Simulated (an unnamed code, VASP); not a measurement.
## AlN: VASP beside the unnamed code

The input INCAR:

```
SYSTEM = AlN
ALGO = Normal ; EDIFF = 1E-6
ENCUT = 600 ; GGA = PE
GGA_COMPAT = .False. ; ISIF = 2
ISMEAR = -1 ; LASPH = .True.
LCHARG = .False. ; LREAL = .False.
LWAVE = .False. ; NBANDS = 16
NELM = 120 ; PREC = Accurate
SIGMA = 0.05
```

KPOINTS

```
k-points
0
Gamma
  13 13 7
  0 0 0
```

File POSCAR:

```
AlN
1.0
    2.8030977793      0.0000000000      0.0000000000
   -1.4015488896      2.4275538862      0.0000000000
    0.0000000000      0.0000000000      3.4415996048
Al N
2 2
Direct
    0.3333333333      0.6666666667     -0.0620002097
    0.6666666667      0.3333333333      0.4379997903
    0.3333333333      0.6666666667      0.4380002097
    0.6666666667      0.3333333333      0.9380002097
```

Input for the unnamed code:

```yaml
crystal:
  lattice:
    - [2.8030977793, 0.0, 0.0]
    - [-1.4015488896, 2.4275538862, 0.0]
    - [0.0, 0.0, 3.4415996048]
  atoms:
    - { symbol: Al, position: [0.3333333333, 0.6666666667, -0.0620002097] }
    - { symbol: Al, position: [0.6666666667, 0.3333333333, 0.4379997903] }
    - { symbol: "N", position: [0.3333333333, 0.6666666667, 0.4380002097] }
    - { symbol: "N", position: [0.6666666667, 0.3333333333, 0.9380002097] }
kpoints:
  mp_grid: { grid: [13, 13, 7] }
scf:
  occupations: { method: fermi_dirac, width: 0.05 }
hamiltonian:
  xc: pbe
  pseudopotentials: { kind: all_electron, datasets: crystal }
output:
  forces: true
  stress: true
  eigenvalues: true
```

Change from the starting cell: volume scaled by 0.55, crystal datasets.

Alike in both runs: task single point; functional PBE; k mesh 13 × 13 × 7; occupations fermi-dirac, width 0.05 eV; no spin polarisation.

```csv
,VASP,unnamed code
version,VASP 6.6.1,unnamed code
potentials or method,"VASP PAW PBE potentials, release 64 (Al, N), cutoff 600 eV","all-electron PAW with datasets made for the crystal, scalar-relativistic"
```

```tsv
	VASP	unnamed code	unnamed code less VASP
gap on the k mesh at the Fermi level (eV)	4.16	4.22	+0.057
pressure (GPa)	303.7	300.8	-2.90
traceless stress, the component that is largest in VASP (GPa)	0.23	0.51	+0.278
```

Both programs put the cell under a high pressure, so it lies far from rest at this level. The unnamed code ran all-electron here, and VASP with PAW potentials. The unnamed code's warnings: structure snapped to symmetry.

Noted on VASP's run: the cell as given lies far from equilibrium.

How long it took:

|  | VASP | unnamed code |
| --- | --- | --- |
| wall time | not given | 14 s |
| run on | 1 core | 1 thread |
| processor | Intel Xeon 8259CL | Intel Xeon Platinum 8488C (Sapphire Rapids) |
| launch command | `mpirun -np 1 vasp_std > vasp.out` | `dft run input.yaml --threads 1 --pin off --max-ram 3072MiB --backend cpu --events-out ev --progress --plain --runs-dir out` |

Each run was timed once on a shared host, so it is rough. A time includes anything else that the run computed. The unnamed code was a development build. These times show the scale of the cost.
